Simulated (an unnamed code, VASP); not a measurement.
GePt: VASP beside the unnamed code

POSCAR

```
GePt
1.0
    5.7788732440      0.0000000000      0.0000000000
    0.0000000000      3.7053844398      0.0000000000
    0.0000000000      0.0000000000      6.1381823711
Ge Pt
4 4
Direct
    0.1870635474      0.2500000000      0.5865098201
    0.3129364526      0.7500000000      0.0865098201
    0.6870635474      0.2500000000      0.9134901799
    0.8129364526      0.7500000000      0.4134901799
    0.9971253416      0.2500000000      0.1938355806
    0.5028746584      0.7500000000      0.6938355806
    0.4971253416      0.2500000000      0.3061644194
    0.0028746584      0.7500000000      0.8061644194
```

File INCAR.step1:

```
SYSTEM = GePt
PREC = Accurate ; ENCUT = 520
ISMEAR = 0 ; SIGMA = 0.05
LREAL = .FALSE. ; LASPH = .TRUE.
NELM = 60 ; NBANDS = 58
GGA = PE ; ALGO = Normal
EDIFF = 1E-4 ; LWAVE = .TRUE.
LCHARG = .FALSE. ; KPAR = 4
```

File INCAR.step2:

```
SYSTEM = GePt
PREC = Accurate ; ENCUT = 520
EDIFF = 1E-7 ; ISMEAR = 0
SIGMA = 0.05 ; LREAL = .FALSE.
LASPH = .TRUE. ; NELM = 60
ALGO = Normal ; ISIF = 2
LWAVE = .FALSE. ; LCHARG = .FALSE.
METAGGA = R2SCAN ; LMIXTAU = .TRUE.
NBANDS = 58 ; ISTART = 1
KPAR = 4
```

Contents of KPOINTS:

```
Automatic mesh
0
G
  6 10 6
  0 0 0
```

Input for the unnamed code:

```yaml
crystal:
  lattice:
    - [5.778873244, 0.0, 0.0]
    - [0.0, 3.7053844398, 0.0]
    - [0.0, 0.0, 6.1381823711]
  atoms:
    - { symbol: Ge, position: [0.1870635474, 0.25, 0.5865098201] }
    - { symbol: Ge, position: [0.3129364526, 0.75, 0.0865098201] }
    - { symbol: Ge, position: [0.6870635474, 0.25, 0.9134901799] }
    - { symbol: Ge, position: [0.8129364526, 0.75, 0.4134901799] }
    - { symbol: Pt, position: [0.9971253416, 0.25, 0.1938355806] }
    - { symbol: Pt, position: [0.5028746584, 0.75, 0.6938355806] }
    - { symbol: Pt, position: [0.4971253416, 0.25, 0.3061644194] }
    - { symbol: Pt, position: [0.0028746584, 0.75, 0.8061644194] }
basis:
  ecutwfc: 500
  ecutrho_ratio: 4
kpoints:
  mp_grid: { grid: [6, 10, 6] }
  band_path:
    path:
      - [[0.0, 0.0, 0.0], [0.5, 0.0, 0.0], [0.5, 0.5, 0.0], [0.0, 0.5, 0.0], [0.0, 0.0, 0.0], [0.0, 0.0, 0.5], [0.5, 0.0, 0.5], [0.5, 0.5, 0.5], [0.0, 0.5, 0.5], [0.0, 0.0, 0.5]]
      - [[0.5, 0.0, 0.0], [0.5, 0.0, 0.5]]
      - [[0.0, 0.5, 0.0], [0.0, 0.5, 0.5]]
      - [[0.5, 0.5, 0.0], [0.5, 0.5, 0.5]]
    npoints: 14
hamiltonian:
  xc: r2scan
scf:
  occupations: { method: gaussian, width: 0.05 }
  n_extra_bands: 32
output:
  forces: true
  stress: true
  eigenvalues: true
  populations: true
  dos: { projected: true, de: 0.02, nscf_kmesh: { grid: [9, 15, 9] } }
  bader: true
```

Alike in both runs: task single point; functional r2SCAN; k mesh 6 × 10 × 6; occupations gaussian, width 0.05 eV; no spin polarisation.

|  | VASP | unnamed code |
| --- | --- | --- |
| version | VASP 6.6.1 | unnamed code |
| potentials or method | VASP PAW PBE potentials, release 64 (Ge_d, Pt) | scalar-relativistic, plane waves, PAW |
| plane-wave cutoff (eV) | 520 | 500 |
| valence electrons in the cell | 96 | 128 |

The unnamed code gave:

* gap on the k mesh at the Fermi level (eV): none
* pressure (GPa): -0.1
* traceless stress, the component that is largest in VASP (GPa): 0.03
* rms of the force components (eV/Å): 0.002

**Question.** Which values does VASP return?

**Answer.** gap on the k mesh at the Fermi level (eV): none; pressure (GPa): 0.1; traceless stress, the component that is largest in VASP (GPa): 0.06; rms of the force components (eV/Å): 0.004.

VASP's potentials were made for PBE, not for r2SCAN. Atom by atom the forces differ by 0.005 eV/Å (rms over components). A gap of «none» marks a metal or a gap that the smearing closes. VASP's potentials hold 96 valence electrons a cell and the unnamed code's 128, so a difference there can come from the potentials and not from the codes.

Spin-orbit coupling is off throughout.

Cost of the runs:

|  | VASP | unnamed code |
| --- | --- | --- |
| wall time | not given | 154 s |
| run on | 4 cores (one MPI rank each) | 4 threads |
| processor | virtual AMD Turin | Intel Xeon at 2.7 GHz |
| launch command | `mpirun -np 4 vasp_std > vasp.out` | `dft run input.yaml --threads 4 --pin off --max-ram 10240MiB --backend cpu --events-out ev --progress --plain --runs-dir out` |

Each run was timed once on a shared host, so it is rough. A time includes anything else that the run computed. The unnamed code was a development build.
